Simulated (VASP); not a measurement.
# LaAl3As2H6O14 (R-3m) in VASP: single point with PBE

Aim: the single point of LaAl3As2H6O14 with PBE.

Program: VASP 6.6.1. These are calculated values, not measurements. Logs are shortened: lines on timing, memory, paths and dates and some standing lists are left out, and cuts for length are marked.

## 1. The cell of the first run

It takes space group R-3m (No. 166, trigonal). The conventional cell has a = 7.032 Å, b = 7.032 Å, c = 16.515 Å, α = 90.00°, β = 90.00°, γ = 120.00°. Within 3.5 Å of La (site symmetry -3m) lie 12 O at 2.62 to 2.72 Å and 6 H at 3.13 Å and 6 Al at 3.42 Å. Within 2.5 Å of Al (site symmetry 2/m) lie 6 O at 1.89 to 1.91 Å and 4 H at 2.41 Å. Within 1.4 Å of H (site symmetry m) lie 1 O at 1.00 Å. As (site symmetry 3m) has 4 O at 1.68 to 1.70 Å within 2.2 Å. O (site symmetry 3m) has 1 As at 1.68 Å and 3 H at 1.69 Å within 2.2 Å. O (site symmetry m) has 1 As at 1.70 Å and 1 Al at 1.91 Å within 2.3 Å. Within 1.4 Å of O (site symmetry m) lie 1 H at 1.00 Å.

## 2. Single point, PBE

Input file INCAR:

```
PREC = Accurate
ENCUT = 600
EDIFF = 1E-6
ISMEAR = -1
SIGMA = 0.02
LREAL = False
LASPH = True
NELM = 200
ALGO = Normal
ISIF = 2
LWAVE = False
LCHARG = True
GGA = PE
LELF = True
LVHAR = True
NBANDS = 79
GGA_COMPAT = False
LMAXMIX = 6
```

Input file KPOINTS:

```
Automatic mesh
0
Gamma
  4 4 4
```

Input file POSCAR:

```
LaAl3As2H6O14
1.0
    3.5158000000      2.0298480764      5.5050333333
   -3.5158000000      2.0298480764      5.5050333333
    0.0000000000     -4.0596961528      5.5050333333
La Al H As O
1 3 6 2 14
Direct
    0.0000000000      0.0000000000      0.0000000000
    0.0000000000      0.0000000000      0.5000000000
    0.5000000000      0.0000000000      0.0000000000
    0.0000000000      0.5000000000      0.0000000000
    0.3194852071      0.7142829983      0.3194852071
    0.3194852071      0.3194852071      0.7142829983
    0.7142829983      0.3194852071      0.3194852071
    0.6805147929      0.2857170017      0.6805147929
    0.2857170017      0.6805147929      0.6805147929
    0.6805147929      0.6805147929      0.2857170017
    0.3164716133      0.3164716133      0.3164716133
    0.6835283867      0.6835283867      0.6835283867
    0.5818354255      0.5818354255      0.5818354255
    0.4181645745      0.4181645745      0.4181645745
    0.1487978789      0.5409238864      0.1487978789
    0.1487978789      0.1487978789      0.5409238864
    0.5409238864      0.1487978789      0.1487978789
    0.8512021211      0.4590761136      0.8512021211
    0.4590761136      0.8512021211      0.8512021211
    0.8512021211      0.8512021211      0.4590761136
    0.2609548630      0.8897253234      0.2609548630
    0.2609548630      0.2609548630      0.8897253234
    0.8897253234      0.2609548630      0.2609548630
    0.7390451370      0.1102746766      0.7390451370
    0.1102746766      0.7390451370      0.7390451370
    0.7390451370      0.7390451370      0.1102746766
```

Potentials or basis: VASP PAW PBE potentials, release 64 (La, Al, H, As, O).

Run with:

```bash
$ cat potpaw_PBE.64/La/POTCAR potpaw_PBE.64/Al/POTCAR potpaw_PBE.64/H/POTCAR potpaw_PBE.64/As/POTCAR potpaw_PBE.64/O/POTCAR > POTCAR
$ mpirun -np 1 vasp_std > vasp.out
```

OUTCAR:

```text
PREC = Accurate
   ENCUT = 600
   EDIFF = 1E-6
   ISMEAR = -1
   LREAL = False
   LASPH = True
   NELM = 200
   ISIF = 2
   GGA = PE

 ion  position               nearest neighbor table
   1  0.000  0.000  0.000-  16 2.62  20 2.62  17 2.62  18 2.62  19 2.62  15 2.62  22 2.72  26 2.72
                            23 2.72  24 2.72  25 2.72  21 2.72   2 3.42   2 3.42   4 3.42   3 3.42
   2  0.000  0.000  0.500-  21 1.89  23 1.89  24 1.89  25 1.89  16 1.91  20 1.91   1 3.42   1 3.42

   3  0.500  0.000  0.000-  21 1.89  24 1.89  22 1.89  26 1.89  17 1.91  19 1.91   1 3.42   1 3.42

   4  0.000  0.500  0.000-  23 1.89  25 1.89  22 1.89  26 1.89  15 1.91  18 1.91   1 3.42   1 3.42
[... 9 lines left out ...]
  13  0.582  0.582  0.582-  12 1.68
  14  0.418  0.418  0.418-  11 1.68
  15  0.149  0.541  0.149-  11 1.70   4 1.91   1 2.62
  16  0.149  0.149  0.541-  11 1.70   2 1.91   1 2.62
  17  0.541  0.149  0.149-  11 1.70   3 1.91   1 2.62
  18  0.851  0.459  0.851-  12 1.70   4 1.91   1 2.62
  19  0.459  0.851  0.851-  12 1.70   3 1.91   1 2.62
  20  0.851  0.851  0.459-  12 1.70   2 1.91   1 2.62
  21  0.261  0.890  0.261-   5 1.00   3 1.89   2 1.89   1 2.72
  22  0.261  0.261  0.890-   6 1.00   4 1.89   3 1.89   1 2.72
  23  0.890  0.261  0.261-   7 1.00   4 1.89   2 1.89   1 2.72
  24  0.739  0.110  0.739-   8 1.00   3 1.89   2 1.89   1 2.72
  25  0.110  0.739  0.739-   9 1.00   4 1.89   2 1.89   1 2.72
  26  0.739  0.739  0.110-  10 1.00   4 1.89   3 1.89   1 2.72

  LATTYP: Found a trigonal (rhomboedric) cell.
 ALAT       =     6.8400676060
 COS(alpha) =     0.4716064218

  Lattice vectors:

 A1 = (   3.5158000000,   2.0298480764,   5.5050333333)
 A2 = (  -3.5158000000,   2.0298480764,   5.5050333333)
 A3 = (   0.0000000000,  -4.0596961528,   5.5050333333)

Analysis of symmetry for initial positions (statically):
=====================================================================
 Subroutine PRICEL returns:
 Original cell was already a primitive cell.

 Routine SETGRP: Setting up the symmetry group for a
 trigonal (rhombohedral) supercell.

 Subroutine GETGRP returns: Found 12 space group operations
 (whereof 12 operations were pure point group operations)
 out of a pool of 12 trial point group operations.

The static configuration has the point symmetry D_3d.

Analysis of symmetry for dynamics (positions and initial velocities):
=====================================================================
 Subroutine PRICEL returns:
 Original cell was already a primitive cell.

 Routine SETGRP: Setting up the symmetry group for a
 trigonal (rhombohedral) supercell.

 Subroutine GETGRP returns: Found 12 space group operations
[... 146 lines left out ...]
   ISYM   =      2    0-nonsym 1-usesym 2-fastsym
   POTIM  = 0.5000    time-step for ionic-motion
   TEBEG  =    0.0;   TEEND  =   0.0 temperature during run
   PSTRESS=    0.0 pullay stress
   NELECT =     120.0000    total number of electrons
   NUPDOWN=      -1.0000    fix difference up-down
   EMIN   =  10.00;   EMAX   =-10.00  energy-range for DOS
   EFERMI =   0.00;   METHOD = LEGACY
   ISMEAR =    -1;   SIGMA  =   0.02  broadening in eV -4-tet -1-fermi 0-gaus
   EFERMI_NEDOS =   21; number of points for ismear=-14 and -15
   IALGO  =     38    algorithm
   IMIX   =      4    mixing-type and parameters
     AMIX     =   0.40;   BMIX     =  1.00
     AMIX_MAG =   1.60;   BMIX_MAG =  1.00
  volume/ion in A,a.u.               =       9.07        61.18
  Fermi-wavevector in a.u.,A,eV,Ry     =   1.307181  2.470213 23.248564  1.708721
  Thomas-Fermi vector in A             =   2.437933
   LORBIT       =      0    0 simple, 1 ext, 2 COOP (PROOUT), +10 PAW based schemes
   GGA     = PE    functional components
   LHFCALC =     F    Hartree Fock is set to
   AEXX    =    0.0000 exact exchange contribution
   IVDW    =     0    specifies the selected vdW correction
   LEPSILON=     F    determine dielectric tensor
   LRPA    =     F    only Hartree local field effects (RPA)
 non-spin polarized calculation
  energy-cutoff  :      600.00
  volume of cell :      235.72
 maximum number of plane-waves:      7890
 NGX is ok and might be reduce to    56

 number of electron     119.9999988 magnetization

 Free energy of the ion-electron system (eV)
  ---------------------------------------------------
  ext. energy  EPLUGINS =         0.00000000
  ---------------------------------------------------
  free energy    TOTEN  =      -166.41650538 eV

  energy without entropy =     -166.41650538  energy(sigma->0) =     -166.41650538

 E-fermi :   3.9200     XC(G=0): -10.5593

 val. band max:        3.4095196411   @ k =   0.5000   0.5000   0.5000
 cond. band min:       7.8710133910   @ k =   0.0000   0.0000   0.0000
 fundamental gap:      4.4614937499
 Fermi energy:         3.9200152219

 k-point     1 :       0.0000    0.0000    0.0000
  band No.  band energies     occupation
      1     -26.6844      2.00000
      2     -16.4144      2.00000
      3     -15.8100      2.00000
      4     -15.0083      2.00000
      5     -14.9501      2.00000
      6     -14.8153      2.00000
[... 964 lines left out ...]
     71      10.3076      0.00000
     72      10.4823      0.00000
 [bands above 72 left out]

------------------------ aborting loop because EDIFF is reached ----------------------------------------

  FORCE on cell =-STRESS in cart. coord.  units (eV):
  Direction    XX          YY          ZZ          XY          YZ          ZX
  --------------------------------------------------------------------------------------
  -------------------------------------------------------------------------------------
  Total        8.8679723      8.8679723      8.9588189      0.0000000      0.0000000      0.0000000
  in kB       60.2748320     60.2748320     60.8923085      0.0000000      0.0000000      0.0000000
  external PRESSURE =      60.4806575 kB  Pullay stress =       0.0000000 kB

 VOLUME and BASIS-vectors are now :
 -----------------------------------------------------------------------------
  energy-cutoff  :      600.00
  volume of cell :      235.72
      direct lattice vectors                 reciprocal lattice vectors
     3.515800000  2.029848076  5.505033333     0.142215143  0.082107951  0.060550648
    -3.515800000  2.029848076  5.505033333    -0.142215143  0.082107951  0.060550648
     0.000000000 -4.059696153  5.505033333     0.000000000 -0.164215902  0.060550648

 POSITION                                       TOTAL-FORCE (eV/Angst)
 -----------------------------------------------------------------------------------
      0.00000      0.00000      0.00000         0.000000     -0.000000      0.000000
      0.00000     -2.02985      2.75252         0.000000     -0.000000      0.000000
      1.75790      1.01492      2.75252         0.000000     -0.000000      0.000000
     -1.75790      1.01492      2.75252         0.000000     -0.000000      0.000000
     -1.38803      0.80138      7.44971         0.062274     -0.035954     -0.021558
      0.00000     -1.60276      7.44971         0.000000      0.071907     -0.021558
[... 18 lines left out ...]
     -2.21063     -1.27631      8.74400        -0.044557     -0.025725     -0.026570
      0.00000      2.55262      8.74400         0.000000      0.051450     -0.026570
 -----------------------------------------------------------------------------------
    total drift:                               -0.000000      0.000000     -0.000000

  FREE ENERGIE OF THE ION-ELECTRON SYSTEM (eV)
  ---------------------------------------------------
  free  energy   TOTEN  =      -166.4165053759 eV

  energy  without entropy=     -166.4165053759  energy(sigma->0) =     -166.41650538
```

OSZICAR:

```text
N       E                     dE             d eps       ncg     rms          rms(c)
DAV:   1     0.136879838249E+04    0.13688E+04   -0.60067E+04  2411   0.202E+03
DAV:   2     0.312112165155E+02   -0.13376E+04   -0.12021E+04  2620   0.490E+02
DAV:   3    -0.174508113390E+03   -0.20572E+03   -0.19552E+03  2519   0.177E+02
DAV:   4    -0.186265897151E+03   -0.11758E+02   -0.11649E+02  2980   0.436E+01
DAV:   5    -0.186828875199E+03   -0.56298E+00   -0.56209E+00  3508   0.777E+00    0.290E+01
DAV:   6    -0.166296504465E+03    0.20532E+02   -0.90537E+01  2612   0.325E+01    0.120E+01
DAV:   7    -0.166453999135E+03   -0.15749E+00   -0.49779E+00  3068   0.978E+00    0.541E+00
DAV:   8    -0.166408121796E+03    0.45877E-01   -0.31848E-01  3140   0.278E+00    0.204E+00
DAV:   9    -0.166413356707E+03   -0.52349E-02   -0.68039E-02  2501   0.134E+00    0.269E-01
DAV:  10    -0.166415455518E+03   -0.20988E-02   -0.95564E-03  3068   0.449E-01    0.213E-01
DAV:  11    -0.166416246357E+03   -0.79084E-03   -0.21937E-03  2780   0.215E-01    0.869E-02
DAV:  12    -0.166416436074E+03   -0.18972E-03   -0.30354E-04  2652   0.886E-02    0.386E-02
DAV:  13    -0.166416498147E+03   -0.62073E-04   -0.21974E-04  2876   0.676E-02    0.157E-02
DAV:  14    -0.166416504427E+03   -0.62800E-05   -0.38098E-05  2844   0.319E-02    0.741E-03
DAV:  15    -0.166416505376E+03   -0.94861E-06   -0.55551E-06  2524   0.109E-02
   1 F= -.16641651E+03 E0= -.16641651E+03  d E =-.571437E-12
```

stdout:

```text
POSCAR found type information on POSCAR LaAlH AsO
 POSCAR found :  5 types and      26 ions
 scaLAPACK will be used
 -----------------------------------------------------------------------------
|                                                                             |
|                                                                             |
|     You have a (more or less) 'large supercell' and for larger cells it     |
|     might be more efficient to use real-space projection operators.         |
|     Therefore, try LREAL= Auto in the INCAR file.                           |
|     Mind: For very accurate calculation, you might also keep the            |
|     reciprocal projection scheme (i.e. LREAL=.FALSE.).                      |
|                                                                             |
 -----------------------------------------------------------------------------

 LDA part: xc-table for (Slater+PW92), standard interpolation
 POSCAR, INCAR and KPOINTS ok, starting setup
 FFT: planning ... GRIDC
 FFT: planning ... GRID_SOFT
 FFT: planning ... GRID
 WAVECAR not read
 entering main loop
```

Wall time 12 min (1 thread of Intel Xeon Platinum 8259CL at 2.50GHz (Skylake/Cascade Lake), shared host); peak memory 0.61 GiB.

Results:

```
Free energy            : -166.4165 eV
Pressure               : 6.0 GPa
Largest force          : 0.453 eV/Å
Band gap on the k mesh : 4.46 eV (least direct gap 4.60 eV)
```

Forces in eV/Å, atoms in the order of the input:
```
La   0.000  0.000  0.000
Al   0.000  0.000  0.000
Al   0.000  0.000  0.000
Al   0.000  0.000  0.000
H    0.062 -0.036 -0.022
H    0.000  0.072 -0.022
H   -0.062 -0.036 -0.022
H   -0.062  0.036  0.022
H    0.062  0.036  0.022
H    0.000 -0.072  0.022
As   0.000  0.000 -0.072
As   0.000  0.000  0.072
O    0.000  0.000 -0.453
O    0.000  0.000  0.453
O   -0.288  0.166 -0.127
O    0.000 -0.332 -0.127
O    0.288  0.166 -0.127
O    0.288 -0.166  0.127
O   -0.288 -0.166  0.127
O    0.000  0.332  0.127
O   -0.045  0.026  0.027
O    0.000 -0.051  0.027
O    0.045  0.026  0.027
O    0.045 -0.026 -0.027
O   -0.045 -0.026 -0.027
O    0.000  0.051 -0.027
```

Levels at points of the mesh, in eV from the valence-band top:
| k point | band 57 | band 58 | band 59 | band 60 | band 61 | band 62 | band 63 | band 64 |
| --- | --- | --- | --- | --- | --- | --- | --- | --- |
| (0.00, 0.00, 0.00) | -0.56 | -0.56 | -0.52 | -0.18 | 4.46 | 4.67 | 4.72 | 4.73 |
| (0.50, 0.00, 0.00) | -0.76 | -0.58 | -0.42 | -0.01 | 4.59 | 4.70 | 4.72 | 4.76 |
| (0.50, 0.50, 0.00) | -0.61 | -0.41 | -0.29 | -0.28 | 4.64 | 4.70 | 4.70 | 4.76 |
| (0.50, 0.50, 0.50) | -0.69 | -0.50 | -0.50 | 0.00 | 4.61 | 4.72 | 4.72 | 4.76 |

Caveat: the cell stands under pressure; spin-orbit coupling is left out, which moves the levels of the heavy elements. A k mesh can miss the band edges.
